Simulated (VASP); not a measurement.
# N (P6_3/mmc) in VASP: notebook, part 2 of 2

VASP 6.6.1. The steps go on from the part before.

**4. Single point, PBEsol (strain along c alone, the other axes held: +2.0 %, then relaxed in part)**

Input file INCAR:

```
ALGO = Normal ; EDIFF = 1E-6
ENCUT = 520 ; GGA = PS
ISIF = 2 ; ISMEAR = 0
LASPH = True ; LCHARG = False
LREAL = False ; LWAVE = False
NBANDS = 18 ; NELM = 100
PREC = Accurate ; SIGMA = 0.02
```

Input file KPOINTS:

```
k-points
0
Gamma
  6 6 4
```

Input file POSCAR:

```
N
1.0
    4.3671061469      0.0000000000      0.0000000000
   -2.1835530734      3.7820248642      0.0000000000
    0.0000000000      0.0000000000      7.5703234276
N
4
Direct
    0.3333333333      0.6666666667      0.3226558804
    0.3333333333      0.6666666667      0.1773441196
    0.6666666667      0.3333333333      0.8226558804
    0.6666666667      0.3333333333      0.6773441196
```

Potentials or basis: VASP PAW PBE potentials, release 64 (N).

On the command line:

```
> cat potpaw_PBE.64/N/POTCAR > POTCAR
> mpirun -np 1 vasp_std > vasp.out
```

OUTCAR:

```text
EDIFF = 1E-6
   ENCUT = 520
   GGA = PS
   ISIF = 2
   ISMEAR = 0
   LASPH = True
   LREAL = False
   NELM = 100
   PREC = Accurate

 ion  position               nearest neighbor table
   1  0.333  0.667  0.323-   2 1.10
   2  0.333  0.667  0.177-   1 1.10
   3  0.667  0.333  0.823-   4 1.10
   4  0.667  0.333  0.677-   3 1.10

  LATTYP: Found a hexagonal cell.
 ALAT       =     4.3671061469
 C/A-ratio  =     1.7334873880

  Lattice vectors:

 A1 = (   4.3671061469,   0.0000000000,   0.0000000000)
 A2 = (  -2.1835530734,   3.7820248642,   0.0000000000)
 A3 = (   0.0000000000,   0.0000000000,   7.5703234276)

Analysis of symmetry for initial positions (statically):
=====================================================================
 Subroutine PRICEL returns:
 Original cell was already a primitive cell.

 Routine SETGRP: Setting up the symmetry group for a
 hexagonal supercell.

 Subroutine GETGRP returns: Found 24 space group operations
 (whereof 12 operations were pure point group operations)
 out of a pool of 24 trial point group operations.

The static configuration has the point symmetry D_3d.
 The point group associated with its full space group is D_6h.

Analysis of symmetry for dynamics (positions and initial velocities):
=====================================================================
 Subroutine PRICEL returns:
 Original cell was already a primitive cell.

 Routine SETGRP: Setting up the symmetry group for a
 hexagonal supercell.

 Subroutine GETGRP returns: Found 24 space group operations
[... 115 lines left out ...]
   NELECT =      20.0000    total number of electrons
   NUPDOWN=      -1.0000    fix difference up-down
   EMIN   =  10.00;   EMAX   =-10.00  energy-range for DOS
   EFERMI =   0.00;   METHOD = LEGACY
   ISMEAR =     0;   SIGMA  =   0.02  broadening in eV -4-tet -1-fermi 0-gaus
   EFERMI_NEDOS =   21; number of points for ismear=-14 and -15
   IALGO  =     38    algorithm
   IMIX   =      4    mixing-type and parameters
     AMIX     =   0.40;   BMIX     =  1.00
     AMIX_MAG =   1.60;   BMIX_MAG =  1.00
  volume/ion in A,a.u.               =      31.26       210.94
  Fermi-wavevector in a.u.,A,eV,Ry     =   0.888670  1.679343 10.744994  0.789735
  Thomas-Fermi vector in A             =   2.010130
   LORBIT       =      0    0 simple, 1 ext, 2 COOP (PROOUT), +10 PAW based schemes
   GGA     = PS    functional components
   LHFCALC =     F    Hartree Fock is set to
   AEXX    =    0.0000 exact exchange contribution
   IVDW    =     0    specifies the selected vdW correction
   LEPSILON=     F    determine dielectric tensor
   LRPA    =     F    only Hartree local field effects (RPA)
 non-spin polarized calculation
 Gauss-broadening in eV      SIGMA  =   0.02
  energy-cutoff  :      520.00
  volume of cell :      125.04
 maximum number of plane-waves:      3407
   NGX = 17   NGY = 17   NGZ = 29

 number of electron      20.0000001 magnetization

 Free energy of the ion-electron system (eV)
  ---------------------------------------------------
  ext. energy  EPLUGINS =         0.00000000
  ---------------------------------------------------
  free energy    TOTEN  =       -34.12485884 eV

  energy without entropy =      -34.12485884  energy(sigma->0) =      -34.12485884

 E-fermi :  -7.2073     XC(G=0):  -5.2225

 val. band max:       -7.3705354846   @ k =   0.0000   0.0000   0.0000
 cond. band min:       0.0460012605   @ k =   0.3333   0.3333   0.0000
 fundamental gap:      7.4165367451
 Fermi energy:        -7.2072831404

 k-point     1 :       0.0000    0.0000    0.0000
  band No.  band energies     occupation
      1     -25.8340      2.00000
      2     -25.8236      2.00000
      3     -11.0861      2.00000
      4     -10.6603      2.00000
      5      -9.0880      2.00000
      6      -9.0880      2.00000
[... 418 lines left out ...]
      5      -9.1916      2.00000
      6      -9.1916      2.00000
[... 10 lines left out ...]
     17       5.0237      0.00000
     18       5.0237      0.00000

------------------------ aborting loop because EDIFF is reached ----------------------------------------

  FORCE on cell =-STRESS in cart. coord.  units (eV):
  Direction    XX          YY          ZZ          XY          YZ          ZX
  --------------------------------------------------------------------------------------
  -------------------------------------------------------------------------------------
  Total       -0.0858751     -0.0858751      3.9200847     -0.0000000      0.0000000     -0.0000000
  in kB       -1.1003870     -1.1003870     50.2311903     -0.0000000      0.0000000     -0.0000000
  external PRESSURE =      16.0101388 kB  Pullay stress =       0.0000000 kB

 VOLUME and BASIS-vectors are now :
 -----------------------------------------------------------------------------
  energy-cutoff  :      520.00
  volume of cell :      125.04
      direct lattice vectors                 reciprocal lattice vectors
     4.367106147  0.000000000  0.000000000     0.228984588  0.132204313  0.000000000
    -2.183553073  3.782024864  0.000000000     0.000000000  0.264408627  0.000000000
     0.000000000  0.000000000  7.570323428     0.000000000  0.000000000  0.132094753

 POSITION                                       TOTAL-FORCE (eV/Angst)
 -----------------------------------------------------------------------------------
     -0.00000      2.52135      2.44261         0.000000      0.000000      1.868893
     -0.00000      2.52135      1.34255         0.000000     -0.000000     -1.868893
      2.18355      1.26067      6.22777        -0.000000     -0.000000      1.868893
      2.18355      1.26067      5.12771         0.000000      0.000000     -1.868893
 -----------------------------------------------------------------------------------
    total drift:                               -0.000000      0.000000     -0.000000

  FREE ENERGIE OF THE ION-ELECTRON SYSTEM (eV)
  ---------------------------------------------------
  free  energy   TOTEN  =       -34.1248588443 eV

  energy  without entropy=      -34.1248588443  energy(sigma->0) =      -34.12485884
```

OSZICAR:

```text
N       E                     dE             d eps       ncg     rms          rms(c)
DAV:   1     0.128947167339E+03    0.12895E+03   -0.87332E+03   756   0.892E+02
DAV:   2    -0.220690900196E+02   -0.15102E+03   -0.14654E+03  1018   0.220E+02
DAV:   3    -0.356935461663E+02   -0.13624E+02   -0.13547E+02   882   0.744E+01
DAV:   4    -0.358218469619E+02   -0.12830E+00   -0.12823E+00   832   0.926E+00
DAV:   5    -0.358230180021E+02   -0.11710E-02   -0.11710E-02   882   0.786E-01    0.113E+01
DAV:   6    -0.344585739647E+02    0.13644E+01   -0.16454E+00   840   0.833E+00    0.654E+00
DAV:   7    -0.341321451720E+02    0.32643E+00   -0.11804E+00   920   0.709E+00    0.166E+00
DAV:   8    -0.341246796070E+02    0.74656E-02   -0.93453E-02   786   0.216E+00    0.264E-01
DAV:   9    -0.341245243632E+02    0.15524E-03   -0.35756E-03   784   0.401E-01    0.127E-01
DAV:  10    -0.341248661376E+02   -0.34177E-03   -0.45798E-04   760   0.187E-01    0.490E-02
DAV:  11    -0.341248527743E+02    0.13363E-04   -0.33065E-05   806   0.496E-02    0.857E-03
DAV:  12    -0.341248572525E+02   -0.44783E-05   -0.13484E-05   764   0.288E-02    0.121E-02
DAV:  13    -0.341248585636E+02   -0.13111E-05   -0.83916E-07   680   0.820E-03    0.250E-03
DAV:  14    -0.341248588443E+02   -0.28067E-06   -0.40743E-07   436   0.468E-03
   1 F= -.34124859E+02 E0= -.34124859E+02  d E =-.907372E-33
```

stdout:

```text
POSCAR found type information on POSCAR N
 POSCAR found :  1 types and       4 ions
 scaLAPACK will be used
 -----------------------------------------------------------------------------
|                                                                             |
|                                                                             |
|     You enforced a specific xc type in the INCAR file but a different       |
|     I HOPE YOU KNOW WHAT YOU ARE DOING!                                     |
|                                                                             |
 -----------------------------------------------------------------------------

 LDA part: xc-table for (Slater+PW92), standard interpolation
 POSCAR, INCAR and KPOINTS ok, starting setup
 FFT: planning ... GRIDC
 FFT: planning ... GRID_SOFT
 FFT: planning ... GRID
 WAVECAR not read
 entering main loop
```

Run time: 21 s. Hardware: 1 thread of AMD EPYC 9R45 (Zen 5), shared host; peak memory 0.19 GiB.

What came out:

```
Free energy            : -34.1249 eV
Pressure               : 1.6 GPa
Largest force          : 1.869 eV/Å
Band gap on the k mesh : 7.42 eV (least direct gap 7.58 eV)
```

Forces on the atoms (eV/Å):
```
N    0.000  0.000  1.869
N    0.000  0.000 -1.869
N    0.000  0.000  1.869
N    0.000  0.000 -1.869
```

Stress tensor (GPa, compression positive):
```
-0.11  0.00  0.00
 0.00 -0.11  0.00
 0.00  0.00  5.02
```

Levels at points of the mesh, in eV from the valence-band top:
```tsv
k point	band 7	band 8	band 9	band 10	band 11	band 12	band 13	band 14
(0.00, 0.00, 0.00)	-1.67	-1.67	-0.69	0.00	7.97	7.97	8.29	8.29
(0.50, 0.00, 0.00)	-1.78	-1.69	-0.34	-0.12	7.46	7.77	7.95	8.34
(0.00, 0.00, 0.50)	-1.69	-1.69	-0.33	-0.33	8.13	8.13	8.13	8.13
(0.50, 0.00, 0.50)	-1.73	-1.73	-0.24	-0.24	7.70	7.70	8.04	8.04
```

Caveat: the cell differs from its parent crystal (strain along c alone, the other axes held: +2.0 %, then relaxed in part); the standard files for N, O and F lose accuracy on very short bonds; the stress differs along the axes, from -0 to 5 GPa; this functional lacks dispersion, which holds the molecules together, so the pressure and a relaxed volume are unreliable; the PAW data sets were made with another functional, which shifts forces and pressure a little. A k mesh can miss the band edges.

**5. Single point, PBEsol**

This run uses another cell than the first one, of 31.26 Å³/atom.

Input file INCAR:

```
SYSTEM = N
  PREC = Accurate
  ENCUT = 520
  EDIFF = 1E-6
  ISMEAR = 0
  SIGMA = 0.02
  LREAL = .False.
  LASPH = .True.
  NELM = 60
  ALGO = Normal
  ISIF = 2
  LWAVE = .False.
  LCHARG = .False.
  GGA = PS
  NBANDS = 18
```

Input file KPOINTS:

```
regular mesh
0
Gamma
  6 6 4
  0 0 0
```

POSCAR is that of step 4.

On the command line:

```
> cat potpaw_PBE.64/N/POTCAR > POTCAR
> mpirun -np 1 vasp_std > vasp.out
```

Wall time 21 s (1 thread of AMD EPYC 9R45 (Zen 5), shared host); peak memory 0.19 GiB.

The run converged. Its results:

```
Free energy            : -34.1249 eV
Pressure               : 1.6 GPa
Largest force          : 1.869 eV/Å
Band gap on the k mesh : 7.42 eV (least direct gap 7.58 eV)
```

Forces on the atoms (eV/Å):
```
N    0.000  0.000  1.869
N    0.000  0.000 -1.869
N    0.000  0.000  1.869
N    0.000  0.000 -1.869
```

Stress tensor (GPa, compression positive):
```
-0.11  0.00  0.00
 0.00 -0.11  0.00
 0.00  0.00  5.02
```

Levels at points of the mesh, in eV from the valence-band top:
```csv
k point,band 7,band 8,band 9,band 10,band 11,band 12,band 13,band 14
"(0.00, 0.00, 0.00)",-1.67,-1.67,-0.69,0.00,7.97,7.97,8.29,8.29
"(0.50, 0.00, 0.00)",-1.78,-1.69,-0.34,-0.12,7.46,7.77,7.95,8.34
"(0.00, 0.00, 0.50)",-1.69,-1.69,-0.33,-0.33,8.13,8.13,8.13,8.13
"(0.50, 0.00, 0.50)",-1.73,-1.73,-0.24,-0.24,7.70,7.70,8.04,8.04
```

Caveat: the standard files for N, O and F lose accuracy on very short bonds; the stress differs along the axes, from -0 to 5 GPa; this functional lacks dispersion, which holds the molecules together, so the pressure and a relaxed volume are unreliable; the PAW data sets were made with another functional, which shifts forces and pressure a little. A k mesh can miss the band edges.
